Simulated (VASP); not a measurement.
A run of VASP 6.6.1:

File INCAR:

```
  PREC = Accurate
  ENCUT = 520
  EDIFF = 1E-7
  ISMEAR = -1
  SIGMA = 0.08
  LREAL = F
  LASPH = T
  NELM = 60
  ALGO = Normal
  ISIF = 2
  LWAVE = F
  LCHARG = F
  GGA = PE
  NBANDS = 12
```

KPOINTS

```
regular mesh
0
Gamma
  16 16 16
```

File POSCAR:

```
Nb
1.0
   -1.6437733055      1.6437733055      1.6437733055
    1.6437733055     -1.6437733055      1.6437733055
    1.6437733055      1.6437733055     -1.6437733055
Nb
1
Direct
    0.0000000000      0.0000000000      0.0000000000
```

Potentials or basis: VASP PAW PBE potentials, release 64 (Nb_sv).

Launch:

```console
$ cat potpaw_PBE.64/Nb_sv/POTCAR > POTCAR
$ mpirun -np 1 vasp_std > vasp.out
```

Hardware: 1 thread of Intel Xeon 8259CL, with other jobs on the host.

Q: How long does it take, and how much memory?

A: Wall time 30 s on 1 thread of Intel Xeon 8259CL, on a shared host, peak memory 0.16 GiB. Counts: scf iterations 14, k points 145.
